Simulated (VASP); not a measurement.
# W (Fm-3m) in VASP: further runs, part 2 of 2

VASP 6.6.1.

### Step 3. Elastic constants, LDA

This run uses another cell than the first one, of 15.31 Å³/atom.

INCAR

```
ALGO     = Fast           # electronic algorithm
EDIFF    = 1E-8           # SCF threshold, eV
ENCUT    = 600            # plane-wave cutoff, eV
GGA      = CA             # functional
IBRION   = 6              # ionic algorithm
ISIF     = 3              # what is computed and relaxed
ISMEAR   = -1             # smearing method
LASPH    = True           # aspherical terms in the spheres
LCHARG   = True           # write CHGCAR
LREAL    = False          # projectors in reciprocal space
LWAVE    = False          # write WAVECAR
NELM     = 80             # most SCF steps
NFREE    = 2            
NSW      = 1              # ionic steps
POTIM    = 0.015          # step
PREC     = Accurate       # precision mode
SIGMA    = 0.15           # smearing width, eV
```

KPOINTS

```
k-points
0
Gamma
  20 20 20
```

POSCAR

```
W
1.0
    0.0000000000      1.9709002701      1.9709002701
    1.9709002701      0.0000000000      1.9709002701
    1.9709002701      1.9709002701      0.0000000000
W
1
Direct
    0.0000000000      0.0000000000      0.0000000000
```

Potentials or basis: VASP PAW LDA potentials, release 64 (W_sv).

The run is started by

```console
$ cat potpaw_LDA.64/W_sv/POTCAR > POTCAR
$ mpirun -np 1 vasp_std > vasp.out
```

OUTCAR:

```text
EDIFF = 1E-8
   ENCUT = 600
   GGA = CA
   IBRION = 6
   ISIF = 3
   ISMEAR = -1
   LASPH = True
   LREAL = False
   NELM = 80
   NFREE = 2
   NSW = 1
   POTIM = 0.015
   PREC = Accurate

 ion  position               nearest neighbor table
   1  0.000  0.000  0.000-

  LATTYP: Found a face centered cubic cell.
 ALAT       =     3.9418005402

  Lattice vectors:

 A1 = (   0.0000000000,   1.9709002701,   1.9709002701)
 A2 = (   1.9709002701,   0.0000000000,   1.9709002701)
 A3 = (   1.9709002701,   1.9709002701,   0.0000000000)

Analysis of symmetry for initial positions (statically):
=====================================================================
 Subroutine PRICEL returns:
 Original cell was already a primitive cell.

 Routine SETGRP: Setting up the symmetry group for a
 face centered cubic supercell.

 Subroutine GETGRP returns: Found 48 space group operations
 (whereof 48 operations were pure point group operations)
 out of a pool of 48 trial point group operations.

The static configuration has the point symmetry O_h .

Analysis of symmetry for dynamics (positions and initial velocities):
=====================================================================
 Subroutine PRICEL returns:
 Original cell was already a primitive cell.

 Routine SETGRP: Setting up the symmetry group for a
 face centered cubic supercell.

 Subroutine GETGRP returns: Found 48 space group operations
 (whereof 48 operations were pure point group operations)
 out of a pool of 48 trial point group operations.

The dynamic configuration has the point symmetry O_h .

 Subroutine INISYM returns: Found 48 space group operations
 (whereof 48 operations are pure point group operations),
 and found     1 'primitive' translations

----------------------------------------------------------------------------------------

                                     Primitive cell

  volume of cell :      15.3117

  direct lattice vectors                    reciprocal lattice vectors
     0.000000000  1.970900270  1.970900270    -0.253691172  0.253691172  0.253691172
     1.970900270  0.000000000  1.970900270     0.253691172 -0.253691172  0.253691172
     1.970900270  1.970900270  0.000000000     0.253691172  0.253691172 -0.253691172

  length of vectors
     2.787273892  2.787273892  2.787273892     0.439406000  0.439406000  0.439406000

  position of ions in fractional coordinates (direct lattice)
     0.000000000  0.000000000  0.000000000

  ion indices of the primitive-cell ions
   primitive index   ion index
                 1           1

[... 226 lines left out ...]

 number of electron      13.9999999 magnetization

------------------------ aborting loop because EDIFF is reached ----------------------------------------
[... 65 lines left out ...]
--------------------------------------- Ionic step       15  -------------------------------------------

 number of electron      14.0000000 magnetization

 Free energy of the ion-electron system (eV)
  ---------------------------------------------------
  ext. energy  EPLUGINS =         0.00000000
  ---------------------------------------------------
  free energy    TOTEN  =       -13.63987565 eV

  energy without entropy =      -13.55878005  energy(sigma->0) =      -13.59932785

 E-fermi :  11.3635     XC(G=0): -14.0124

 val. band max:       11.3606285445   @ k =  -0.4000   0.1000   0.0000
 cond. band min:      11.3665755193   @ k =   0.4000   0.3000   0.0000
 fundamental gap:      0.0059469748
 Fermi energy:        11.3635032427

 k-point     1 :       0.0000    0.0000    0.0000
  band No.  band energies     occupation
      1     -61.7546      2.00000
      2     -25.5288      2.00000
      3     -25.5288      2.00000
      4     -25.5288      2.00000
      5       2.0900      2.00000
      6      10.6664      1.98100
      7      10.6664      1.98100
      8      10.6664      1.98100
      9      14.0813      0.00000
     10      14.0813      0.00000
     11      24.2906      0.00000
[... 309 lines left out ...]
 k-point    24 :      -0.3500    0.0500    0.0000
  band No.  band energies     occupation
      1     -61.6278      2.00000
      2     -26.7646      2.00000
      3     -25.7329      2.00000
      4     -25.6825      2.00000
      5       5.4168      2.00000
      6      10.5531      1.99103
      7      10.7025      1.97590
      8      10.7413      1.96891
      9      15.2811      0.00000
     10      16.2708      0.00000
     11      23.3567      0.00000

 [... further k-points ...]

------------------------ aborting loop because EDIFF is reached ----------------------------------------

  FORCE on cell =-STRESS in cart. coord.  units (eV):
  Direction    XX          YY          ZZ          XY          YZ          ZX
  --------------------------------------------------------------------------------------
  -------------------------------------------------------------------------------------
  Total        0.9647539      0.9647539      0.9647539      0.0000000      0.0000000      0.0000000
  in kB      100.9492675    100.9492675    100.9492675      0.0000000      0.0000000      0.0000000
  external PRESSURE =     100.9492675 kB  Pullay stress =       0.0000000 kB
[... 16 lines left out ...]
  FREE ENERGIE OF THE ION-ELECTRON SYSTEM (eV)
  ---------------------------------------------------
  free  energy   TOTEN  =       -13.6398756504 eV

  energy  without entropy=      -13.5587800526  energy(sigma->0) =      -13.59932785

 INTERNAL STRAIN TENSORS FROM STRAINED CELLS
 ============================================

 INTERNAL STRAIN TENSOR FOR ION    1 for displacements in x,y,z  (eV/Angst):
          X           Y           Z          XY          YZ          ZX
  --------------------------------------------------------------------------------
  x     0.00000     0.00000    -0.00000     0.00000     0.00000     0.00000
  y    -0.00000     0.00000    -0.00000    -0.00000     0.00000     0.00000
  z     0.00000     0.00000    -0.00000     0.00000    -0.00000    -0.00000

 INTERNAL STRAIN TENSORS FROM DISPLACED ATOMS
 ============================================

 INTERNAL STRAIN TENSOR FOR ION    1 for displacements in x,y,z  (eV/Angst):
          X           Y           Z          XY          YZ          ZX
  --------------------------------------------------------------------------------
  x     0.00000     0.00000     0.00000     0.00000     0.00000     0.00000
  y     0.00000     0.00000     0.00000     0.00000     0.00000     0.00000
  z     0.00000     0.00000     0.00000     0.00000     0.00000     0.00000

 Eigenvectors and eigenvalues of the dynamical matrix
 ----------------------------------------------------

   1 f  =    0.000000 THz     0.000000 2PiTHz    0.000000 cm-1     0.000000 meV
             X         Y         Z           dx          dy          dz
      0.000000  0.000000  0.000000     0.852011   -0.523525    0.000000

   2 f  =    0.000000 THz     0.000000 2PiTHz    0.000000 cm-1     0.000000 meV
             X         Y         Z           dx          dy          dz
      0.000000  0.000000  0.000000    -0.523525   -0.852011    0.000000

   3 f  =    0.000000 THz     0.000000 2PiTHz    0.000000 cm-1     0.000000 meV
             X         Y         Z           dx          dy          dz
      0.000000  0.000000  0.000000     0.000000    0.000000    1.000000

--------------------------------------------------------------------------------------------------------

 ELASTIC MODULI CONTR FROM IONIC RELAXATION (kBar)
 Direction    XX          YY          ZZ          XY          YZ          ZX
 --------------------------------------------------------------------------------
 XX           0.0000      0.0000      0.0000      0.0000      0.0000      0.0000
 YY           0.0000      0.0000      0.0000      0.0000      0.0000      0.0000
 ZZ           0.0000      0.0000      0.0000      0.0000      0.0000      0.0000
 XY           0.0000      0.0000      0.0000      0.0000      0.0000      0.0000
 YZ           0.0000      0.0000      0.0000      0.0000      0.0000      0.0000
 ZX           0.0000      0.0000      0.0000      0.0000      0.0000      0.0000
 --------------------------------------------------------------------------------

 TOTAL ELASTIC MODULI (kBar)
 Direction    XX          YY          ZZ          XY          YZ          ZX
 --------------------------------------------------------------------------------
 XX        1543.4088   4329.1999   4329.1999     -0.0000     -0.0000      0.0000
 YY        4329.1999   1543.4088   4329.1999      0.0000      0.0000      0.0000
 ZZ        4329.1999   4329.1999   1543.4088      0.0000      0.0000      0.0000
 XY          -0.0000      0.0000      0.0000   -603.3876     -0.0000      0.0000
 YZ          -0.0000      0.0000      0.0000     -0.0000   -603.3876      0.0000
 ZX           0.0000      0.0000      0.0000      0.0000      0.0000   -603.3876
 --------------------------------------------------------------------------------
```

It took 29 min on 1 thread of AMD EPYC 7R13, shared host; peak memory 0.85 GiB.

What came out:

```yaml
Elastic_constants_C11_C12_C44: 164, 443, -60 GPa
Voigt_bulk_modulus: 350 GPa
```

Elastic tensor in Voigt notation (GPa, in the Cartesian axes of the cell as first typed):
```
164 443 443   0   0   0
443 164 443   0   0   0
443 443 164   0   0   0
  0   0   0 -60   0   0
  0   0   0   0 -60   0
  0   0   0   0   0 -60
```

Clamped-ion elastic tensor (GPa):
```
164 443 443   0   0   0
443 164 443   0   0   0
443 443 164   0   0   0
  0   0   0 -60   0   0
  0   0   0   0 -60   0
  0   0   0   0   0 -60
```

On the elastic constants: the cell is under a pressure of 10.1 GPa, the mean of the first three numbers on the first "in kB" line of OUTCAR. That line isn't among those quoted here. By convention, VASP's IBRION = 6 tables give the curvature of the energy in logarithmic strain, while the moduli and stability follow from the slopes of stress against strain. In a stressed cell the two differ by the pressure in the nine constants of the upper-left block (C11, C12, …, C33). So 10.1 GPa was added to those nine, and the others, such as C44, are unchanged. That makes C11 164 GPa in place of 154, and the Voigt bulk modulus 350 GPa in place of 340. The table in the OUTCAR excerpt is as VASP printed it.

Caveat: the cell is under stress, which shifts elastic constants; the elastic tensor has a negative eigenvalue, so either the cell is unstable as it stands or the mesh is too thin; spin-orbit coupling is left out, which moves the levels of the heavy elements.
